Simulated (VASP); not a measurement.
# SnSe in VASP: further runs

SnSe is run at these levels: r2SCAN; tasks: single point.

All numbers are computed with VASP 6.6.1; they aren't measurements. Logs are shortened: lines on timing, memory, paths and dates and some standing lists are left out, and cuts for length are marked.

### Step 1. The cell of the first run

The cell holds a slab with vacuum, 4 atoms: a = 4.606 Å, b = 4.078 Å, c = 28.968 Å, α = 90.00°, β = 90.00°, γ = 90.00°.

### Step 2. Single point, r2SCAN (uniaxial y strain -2.0%)

POSCAR reads:

```
SnSe
1.0
    4.6057085383      0.0000000000      0.0000000000
    0.0000000000      4.0779318305      0.0000000000
    0.0000000000      0.0000000000     28.9676653036
Sn Se
2 2
Direct
    0.0964858987      0.0000000000      0.3788215811
    0.5964858987      0.5000000000      0.2770821585
    0.5035141013      0.5000000000      0.3692731059
    0.0035141013      0.0000000000      0.2866306337
```

INCAR.step1 reads:

```
SYSTEM = SnSe
ALGO = Normal ; DIPOL = 0.5 0.5 0.328
EDIFF = 1E-5 ; ENCUT = 440
GGA = PE ; GGA_COMPAT = .False.
IDIPOL = 3 ; ISMEAR = 0
LASPH = .True. ; LCHARG = .False.
LDIPOL = .True. ; LREAL = .False.
LWAVE = .True. ; NBANDS = 28
NELM = 120 ; NELMDL = -8
PREC = Accurate ; SIGMA = 0.01
```

INCAR.step2 reads:

```
SYSTEM = SnSe
ALGO = Normal ; DIPOL = 0.5 0.5 0.328
EDIFF = 1E-6 ; ENCUT = 440
GGA_COMPAT = .False. ; IDIPOL = 3
ISIF = 2 ; ISMEAR = 0
ISTART = 1 ; LASPH = .True.
LCHARG = .True. ; LDIPOL = .True.
LELF = .True. ; LMIXTAU = .True.
LREAL = .False. ; LVACPOTAV = .True.
LVHAR = .True. ; LWAVE = .False.
METAGGA = R2SCAN ; NBANDS = 28
NELM = 120 ; PREC = Accurate
SIGMA = 0.01
```

KPOINTS reads:

```
k-points
0
Gamma
  6 6 1
  0 0 0
```

Potentials or basis: VASP PAW PBE potentials, release 64 (Sn_d, Se).

Started as:

```bash
> cat potpaw_PBE.64/Sn_d/POTCAR potpaw_PBE.64/Se/POTCAR > POTCAR
> cp INCAR.step1 INCAR
> mpirun -np 1 vasp_std > vasp.out
> cp INCAR.step2 INCAR
> mpirun -np 1 vasp_std > vasp.out
```

OUTCAR:

```text
SYSTEM = SnSe
   EDIFF = 1E-6
   ENCUT = 440
   ISIF = 2
   ISMEAR = 0
   ISTART = 1
   LASPH = .True.
   LREAL = .False.
   METAGGA = R2SCAN
   NELM = 120
   PREC = Accurate

 ion  position               nearest neighbor table
   1  0.096  0.000  0.379-   4 2.70   3 2.78   3 2.78
   2  0.596  0.500  0.277-   3 2.70   4 2.78   4 2.78
   3  0.504  0.500  0.369-   2 2.70   1 2.78   1 2.78
   4  0.004  0.000  0.287-   1 2.70   2 2.78   2 2.78

  LATTYP: Found a simple orthorhombic cell.
 ALAT       =     4.0779318305
 B/A-ratio  =     1.1294226411
 C/A-ratio  =     7.1035187707

  Lattice vectors:

 A1 = (   0.0000000000,  -4.0779318305,   0.0000000000)
 A2 = (   4.6057085383,   0.0000000000,   0.0000000000)
 A3 = (   0.0000000000,   0.0000000000,  28.9676653036)

Analysis of symmetry for initial positions (statically):
=====================================================================
 Subroutine PRICEL returns:
 Original cell was already a primitive cell.

 Routine SETGRP: Setting up the symmetry group for a
 simple orthorhombic supercell.

 Subroutine GETGRP returns: Found  4 space group operations
 (whereof  2 operations were pure point group operations)
 out of a pool of  8 trial point group operations.

The static configuration has the point symmetry C_1h.
 The point group associated with its full space group is C_2v.

Analysis of symmetry for dynamics (positions and initial velocities):
=====================================================================
 Subroutine PRICEL returns:
 Original cell was already a primitive cell.

 Routine SETGRP: Setting up the symmetry group for a
 simple orthorhombic supercell.

 Subroutine GETGRP returns: Found  4 space group operations
 (whereof  2 operations were pure point group operations)
 out of a pool of  8 trial point group operations.

The dynamic configuration has the point symmetry C_1h.
 The point group associated with its full space group is C_2v.

 Subroutine INISYM returns: Found  4 space group operations
 (whereof  2 operations are pure point group operations),
 and found     1 'primitive' translations

----------------------------------------------------------------------------------------

                                     Primitive cell

  volume of cell :     544.0639

  direct lattice vectors                    reciprocal lattice vectors
     4.605708538  0.000000000  0.000000000     0.217121859  0.000000000  0.000000000
     0.000000000  4.077931830  0.000000000     0.000000000  0.245222343  0.000000000
     0.000000000  0.000000000 28.967665304     0.000000000  0.000000000  0.034521249

  length of vectors
     4.605708538  4.077931830 28.967665304     0.217121859  0.245222343  0.034521249

  position of ions in fractional coordinates (direct lattice)
     0.096485899  0.000000000  0.378821581
     0.596485899  0.500000000  0.277082159
     0.503514101  0.500000000  0.369273106
     0.003514101  0.000000000  0.286630634

  ion indices of the primitive-cell ions
   primitive index   ion index
                 1           1
                 2           2
                 3           3
                 4           4

----------------------------------------------------------------------------------------

 KPOINTS: k-points

Automatic generation of k-mesh.
 Grid dimensions read from file:
 generate k-points for:    6    6    1

 Generating k-lattice:

  Cartesian coordinates                     Fractional coordinates (reciprocal lattice)
     0.036186977  0.000000000  0.000000000     0.166666667  0.000000000  0.000000000
     0.000000000  0.040870391  0.000000000     0.000000000  0.166666667  0.000000000
     0.000000000  0.000000000  0.034521249     0.000000000  0.000000000  1.000000000

  Length of vectors
     0.036186977  0.040870391  0.034521249

  Shift w.r.t. Gamma in fractional coordinates (k-lattice)
     0.000000000  0.000000000  0.000000000

 Subroutine IBZKPT returns following result:
 ===========================================

 Found     16 irreducible k-points:

 Following reciprocal coordinates:
            Coordinates               Weight
  0.000000  0.000000  0.000000      1.000000
  0.166667  0.000000  0.000000      2.000000
  0.333333  0.000000  0.000000      2.000000
  0.500000  0.000000  0.000000      1.000000
  0.000000  0.166667  0.000000      2.000000
  0.166667  0.166667  0.000000      4.000000
[... 8 lines left out ...]
  0.333333  0.500000  0.000000      2.000000
  0.500000  0.500000  0.000000      1.000000
   k-points           NKPTS =     16   k-points in BZ     NKDIM =     16   number of bands    NBANDS=     28
   number of dos      NEDOS =    301   number of ions     NIONS =      4
   total plane-waves  NPLWV = 179200
   dimension x,y,z NGX =    32 NGY =   28 NGZ =  200
   dimension x,y,z NGXF=    64 NGYF=   56 NGZF=  400
   ions per type =               2   2
   NGX,Y,Z   is equivalent  to a cutoff of  11.55, 11.41, 11.48 a.u.
   NGXF,Y,Z  is equivalent  to a cutoff of  23.10, 22.83, 22.96 a.u.
 SYSTEM =  SnSe
   PREC   = accura    normal or accurate (medium, high low for compatibility)
   ISTART =      1    job   : 0-new  1-cont  2-samecut
   ICHARG =      0    charge: 1-file 2-atom 10-const
   ISPIN  =      1    spin polarized calculation?
   LNONCOLLINEAR =      F non collinear calculations
   LSORBIT =      F    spin-orbit coupling
   LASPH  =      T    aspherical Exc in radial PAW
   ENCUT  =  440.0 eV  32.34 Ry    5.69 a.u.   7.88  6.97 49.54*2*pi/ulx,y,z
   NELM   =    120;   NELMIN=  2; NELMDL=  0     # of ELM steps
   EDIFF  = 0.1E-05   stopping-criterion for ELM
   LREAL  =      F    real-space projection
   EDIFFG = 0.1E-04   stopping-criterion for IOM
   NSW    =      0    number of steps for IOM
   IBRION =     -1    ionic relax: 0-MD 1-quasi-New 2-CG
   NFREE  =      0    steps in history (QN), initial steepest desc. (CG)
   ISIF   =      2    stress and relaxation
   ISYM   =      2    0-nonsym 1-usesym 2-fastsym
   POTIM  = 0.5000    time-step for ionic-motion
   TEBEG  =    0.0;   TEEND  =   0.0 temperature during run
   PSTRESS=    0.0 pullay stress
   NELECT =      40.0000    total number of electrons
   NUPDOWN=      -1.0000    fix difference up-down
   EMIN   =  10.00;   EMAX   =-10.00  energy-range for DOS
   EFERMI =   0.00;   METHOD = LEGACY
   ISMEAR =     0;   SIGMA  =   0.01  broadening in eV -4-tet -1-fermi 0-gaus
   EFERMI_NEDOS =   21; number of points for ismear=-14 and -15
   IALGO  =     38    algorithm
   IMIX   =      4    mixing-type and parameters
     AMIX     =   0.40;   BMIX     =  1.00
     AMIX_MAG =   1.60;   BMIX_MAG =  1.00
  volume/ion in A,a.u.               =     136.02       917.88
  Fermi-wavevector in a.u.,A,eV,Ry     =   0.685822  1.296016  6.399528  0.470352
  Thomas-Fermi vector in A             =   1.765874
   LORBIT       =      0    0 simple, 1 ext, 2 COOP (PROOUT), +10 PAW based schemes
   METAGGA = R2SCAN    functional components
   LHFCALC =     F    Hartree Fock is set to
   AEXX    =    0.0000 exact exchange contribution
   IVDW    =     0    specifies the selected vdW correction
   LEPSILON=     F    determine dielectric tensor
   LRPA    =     F    only Hartree local field effects (RPA)
 non-spin polarized calculation
 Gauss-broadening in eV      SIGMA  =   0.01
  energy-cutoff  :      440.00
  volume of cell :      544.06
 maximum number of plane-waves:     11488
 NGX is ok and might be reduce to    32
   NGX = 15   NGY = 13   NGZ = 99

 dipolmoment           0.000000      0.000000      0.000000 electrons x Angstroem

 number of electron      40.0000003 magnetization

 dipolmoment           0.000000      0.000000     -0.000002 electrons x Angstroem

 Free energy of the ion-electron system (eV)
  ---------------------------------------------------
  ext. energy  EPLUGINS =         0.00000000
  ---------------------------------------------------
  free energy    TOTEN  =       -79.60541571 eV

  energy without entropy =      -79.60541571  energy(sigma->0) =      -79.60541571

 E-fermi :  -2.7353     XC(G=0):  -2.3340

 val. band max:       -2.8460208848   @ k =   0.3333   0.0000   0.0000
 cond. band min:      -1.1632066984   @ k =   0.0000   0.3333   0.0000
 fundamental gap:      1.6828141864
 Fermi energy:        -2.7353021790

 k-point     1 :       0.0000    0.0000    0.0000
  band No.  band energies     occupation
      1     -24.5554      2.00000
      2     -24.5425      2.00000
      3     -24.5410      2.00000
      4     -24.5373      2.00000
      5     -24.5116      2.00000
      6     -24.4909      2.00000
[... 20 lines left out ...]
     27       2.1124      0.00000
     28       2.6592      0.00000

 k-point     2 :       0.1667    0.0000    0.0000
  band No.  band energies     occupation
      1     -24.5542      2.00000
      2     -24.5431      2.00000
      3     -24.5415      2.00000
      4     -24.5386      2.00000
      5     -24.5086      2.00000
      6     -24.4909      2.00000
[... 20 lines left out ...]
     27       2.3026      0.00000
     28       2.5631      0.00000

 k-point     3 :       0.3333    0.0000    0.0000
  band No.  band energies     occupation
      1     -24.5510      2.00000
      2     -24.5438      2.00000
      3     -24.5435      2.00000
      4     -24.5413      2.00000
      5     -24.5018      2.00000
      6     -24.4918      2.00000
[... 20 lines left out ...]
     27       2.6677      0.00000
     28       2.8770      0.00000

 k-point     4 :       0.5000    0.0000    0.0000
  band No.  band energies     occupation
      1     -24.5470      2.00000
      2     -24.5470      2.00000
      3     -24.5434      2.00000
      4     -24.5434      2.00000
      5     -24.4953      2.00000
      6     -24.4953      2.00000
[... 20 lines left out ...]
     27       3.4505      0.00000
     28       3.4513      0.00000

 k-point     5 :       0.0000    0.1667    0.0000
  band No.  band energies     occupation
      1     -24.5527      2.00000
      2     -24.5464      2.00000
      3     -24.5382      2.00000
      4     -24.5359      2.00000
      5     -24.5093      2.00000
      6     -24.4916      2.00000
[... 20 lines left out ...]
     27       2.3587      0.00000
     28       2.3871      0.00000

 k-point     6 :       0.1667    0.1667    0.0000
  band No.  band energies     occupation
      1     -24.5525      2.00000
      2     -24.5476      2.00000
      3     -24.5388      2.00000
      4     -24.5361      2.00000
      5     -24.5066      2.00000
      6     -24.4916      2.00000
[... 215 lines left out ...]
      5     -24.4991      2.00000
      6     -24.4990      2.00000
[... 20 lines left out ...]
     27       3.7676      0.00000
     28       3.7678      0.00000

 k-point    14 :       0.1667    0.5000    0.0000
  band No.  band energies     occupation
      1     -24.5602      2.00000
      2     -24.5602      2.00000
      3     -24.5243      2.00000
      4     -24.5243      2.00000
      5     -24.4978      2.00000
      6     -24.4978      2.00000
[... 20 lines left out ...]
     27       3.6925      0.00000
     28       3.6927      0.00000

 k-point    15 :       0.3333    0.5000    0.0000
  band No.  band energies     occupation
      1     -24.5649      2.00000
      2     -24.5648      2.00000
      3     -24.5240      2.00000
      4     -24.5240      2.00000
      5     -24.4953      2.00000
      6     -24.4953      2.00000
[... 20 lines left out ...]
     27       3.7215      0.00000
     28       3.7215      0.00000

 k-point    16 :       0.5000    0.5000    0.0000
  band No.  band energies     occupation
      1     -24.5671      2.00000
      2     -24.5671      2.00000
      3     -24.5239      2.00000
      4     -24.5239      2.00000
      5     -24.4941      2.00000
      6     -24.4941      2.00000
[... 20 lines left out ...]
     27       4.3907      0.00000
     28       4.3908      0.00000

------------------------ aborting loop because EDIFF is reached ----------------------------------------

  FORCE on cell =-STRESS in cart. coord.  units (eV):
  Direction    XX          YY          ZZ          XY          YZ          ZX
  --------------------------------------------------------------------------------------
  -------------------------------------------------------------------------------------
  Total        0.4970954      0.9897871      0.0494865      0.0000000      0.0000000      0.0000000
  in kB        1.4638628      2.9147577      0.1457295      0.0000000      0.0000000      0.0000000
  external PRESSURE =       1.5081167 kB  Pullay stress =       0.0000000 kB

 VOLUME and BASIS-vectors are now :
 -----------------------------------------------------------------------------
  energy-cutoff  :      440.00
  volume of cell :      544.06
      direct lattice vectors                 reciprocal lattice vectors
     4.605708538  0.000000000  0.000000000     0.217121859  0.000000000  0.000000000
     0.000000000  4.077931830  0.000000000     0.000000000  0.245222343  0.000000000
     0.000000000  0.000000000 28.967665304     0.000000000  0.000000000  0.034521249

 POSITION                                       TOTAL-FORCE (eV/Angst)
 -----------------------------------------------------------------------------------
      0.44439      0.00000     10.97358        -0.014666      0.000000      0.014922
      2.74724      2.03897      8.02642        -0.014666      0.000000     -0.014922
      2.31904      2.03897     10.69698         0.014666      0.000000      0.007523
      0.01618      0.00000      8.30302         0.014666      0.000000     -0.007523
 -----------------------------------------------------------------------------------
    total drift:                               -0.006337     -0.000000     -0.000289

  FREE ENERGIE OF THE ION-ELECTRON SYSTEM (eV)
  ---------------------------------------------------
  free  energy   TOTEN  =       -79.6054157072 eV

  energy  without entropy=      -79.6054157072  energy(sigma->0) =      -79.60541571

 vacuum level on the upper side and lower side of the slab         1.921         1.921
```

It took 25 min on 1 thread of Oxide Virtual Turin-like, shared host; peak memory 0.53 GiB.

What came out:

```yaml
Free_energy: -79.6054 eV
Largest_force: 0.021 eV/Å
Band_gap_on_the_k_mesh: 1.68 eV (least direct gap 1.84 eV)
```

Forces in eV/Å, atoms in the order of the input:
```
Sn  -0.015  0.000  0.015
Sn  -0.015  0.000 -0.015
Se   0.015  0.000  0.008
Se   0.015  0.000 -0.008
```

Caveat: the cell differs from its parent crystal (uniaxial y strain -2.0%); the PAW data sets were made with another functional, which shifts forces and pressure a little; spin-orbit coupling is left out, which moves the levels of the heavy elements.

(Continued in part 2 of 2.)
